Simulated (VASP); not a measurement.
Input of a VASP 6.6.1 run:

Contents of INCAR:

```
SYSTEM = Cr
PREC = Accurate
ENCUT = 520
EDIFF = 1E-6
ISMEAR = -1
SIGMA = 0.1
LREAL = .FALSE.
LASPH = .TRUE.
NELM = 80
ALGO = Normal
ISIF = 2
LWAVE = .FALSE.
LCHARG = .TRUE.
GGA = PE
LELF = .TRUE.
LVHAR = .TRUE.
NBANDS = 25
```

File KPOINTS:

```
regular mesh
0
G
  10 10 15
  0 0 0
```

Contents of POSCAR:

```
Cr
1.0
    4.3967075563      0.0000000000      0.0000000000
   -2.1983537782      3.8076604368      0.0000000000
    0.0000000000      0.0000000000      2.3786056623
Cr
3
Direct
    1.0000000000      0.0000000000      0.0000000000
    0.3333333333      0.6666666667      0.5000000000
    0.6666666667      0.3333333333      0.5000000000
```

Potentials or basis: VASP PAW PBE potentials, release 64 (Cr_pv).

Launch:

```console
$ cat potpaw_PBE.64/Cr_pv/POTCAR > POTCAR
$ mpirun -np 1 vasp_std > vasp.out
```

Q: Predict the pressure.

A: -21.2 GPa.

Q: What does it give for the band gap on the k mesh?

A: Zero (bands 18 and 19 overlap by 0.53 eV).

Stress tensor (GPa, compression positive):
```
-20.81   0.00   0.00
  0.00 -20.81   0.00
  0.00   0.00 -22.00
```

Caveat: the cell stands under tension; the run has no spin polarisation. Spin polarisation is off, so any magnetic state and its effect on volume and gap are missing.

Time and hardware: the PBE single point behind this (3 atoms in its input) took 2.9 min (wall time) on one MPI rank of Intel Xeon 8259CL. The host was shared with other jobs, which can slow a run.
